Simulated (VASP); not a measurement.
A run of VASP 6.6.1:

INCAR

```
SYSTEM = AlP
PREC = Accurate ; ENCUT = 400
EDIFF = 1E-8 ; ISMEAR = -1
SIGMA = 0.03 ; LREAL = .False.
LASPH = .True. ; NELM = 120
ALGO = Normal ; ISIF = 2
LWAVE = .False. ; LCHARG = .False.
GGA = PE ; LEFG = .True.
NBANDS = 11 ; GGA_COMPAT = .False.
```

KPOINTS

```
regular mesh
0
Gamma
  12 12 12
  0 0 0
```

The input POSCAR:

```
AlP
1.0
    0.0000000000      2.7480258149      2.7480258149
    2.7480258149      0.0000000000      2.7480258149
    2.7480258149      2.7480258149      0.0000000000
Al P
1 1
Direct
    0.0000000000      0.0000000000      0.0000000000
    0.7500000000      0.7500000000      0.7500000000
```

Potentials or basis: VASP PAW PBE potentials, release 64 (Al, P).

Run with:

```bash
$ cat potpaw_PBE.64/Al/POTCAR potpaw_PBE.64/P/POTCAR > POTCAR
$ mpirun -np 1 vasp_std > vasp.out
```

Hardware: 1 thread of Intel Xeon 8259CL, with other jobs on the host.

Estimate the wall time of this run.

Wall time 49 s on 1 thread of Intel Xeon 8259CL, with other jobs on the host, peak memory 0.16 GiB. Counts: scf iterations 16, k points 72.
